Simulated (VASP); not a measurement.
Set up this calculation in VASP 6.6.1, as the native input.

```yaml
Task: single point
Functional: HSE06
Potentials_or_basis: VASP PAW PBE potentials, release 64 (Cs_sv, Cl)
Cutoff: 400 eV
k_mesh: 6 × 6 × 6
Occupations: fermi-dirac, width 0.02 eV
Spin: no spin polarisation
Dipole_correction: no
Grid_for_exact_exchange_PRECFOCK: Normal
Further_INCAR_settings: ALGO = Normal; EDIFF = 1e-06; NBANDS = 15
Share_of_exact_exchange: 0.25
Screening_parameter: 0.2079 1/Å
```

The system is CsCl.

```
CELL_PARAMETERS angstrom
4.13997 0.00000 0.00000
0.00000 4.13997 0.00000
0.00000 0.00000 4.13997
ATOMIC_POSITIONS crystal
Cs 0.00000 0.00000 0.00000
Cl 0.50000 0.50000 0.50000
```

The input as run:

POSCAR

```
CsCl
1.0
    4.1399691800      0.0000000000      0.0000000000
    0.0000000000      4.1399691800      0.0000000000
    0.0000000000      0.0000000000      4.1399691800
Cs Cl
1 1
Direct
    0.0000000000      0.0000000000      0.0000000000
    0.5000000000      0.5000000000      0.5000000000
```

INCAR.step1

```
PREC = Accurate
ENCUT = 400
EDIFF = 1E-5
ISMEAR = -1
SIGMA = 0.02
LREAL = False
LASPH = True
NELM = 120
ALGO = Normal
ISIF = 2
LWAVE = True
LCHARG = False
GGA = PE
NBANDS = 15
GGA_COMPAT = False
```

INCAR.step2

```
PREC = Accurate
ENCUT = 400
EDIFF = 1E-6
ISMEAR = -1
SIGMA = 0.02
LREAL = False
LASPH = True
NELM = 120
ALGO = Normal
ISIF = 2
LWAVE = False
LCHARG = False
GGA = PE
LHFCALC = True
HFSCREEN = 0.2079
PRECFOCK = Normal
ISTART = 1
NBANDS = 15
GGA_COMPAT = False
```

KPOINTS

```
regular mesh
0
Gamma
  6 6 6
```

Potentials or basis: VASP PAW PBE potentials, release 64 (Cs_sv, Cl).

Command:

```bash
$ cat potpaw_PBE.64/Cs_sv/POTCAR potpaw_PBE.64/Cl/POTCAR > POTCAR
$ cp INCAR.step1 INCAR
$ mpirun -np 1 vasp_std > vasp.out
$ cp INCAR.step2 INCAR
$ mpirun -np 1 vasp_std > vasp.out
```

It gave:

| Quantity | Value |
| --- | --- |
| Pressure | 0.4 GPa |
| Band gap on the k mesh | 6.52 eV |

Caveat: the PAW data sets were made with another functional, which shifts forces and pressure a little; spin-orbit coupling is left out, which moves the levels of the heavy elements.

Wall time 33 min on 1 thread of Intel(R) Xeon(R) Platinum 8259CL CPU @ 2.50GHz (Skylake/Cascade Lake), with other jobs on the host, peak memory 0.28 GiB.
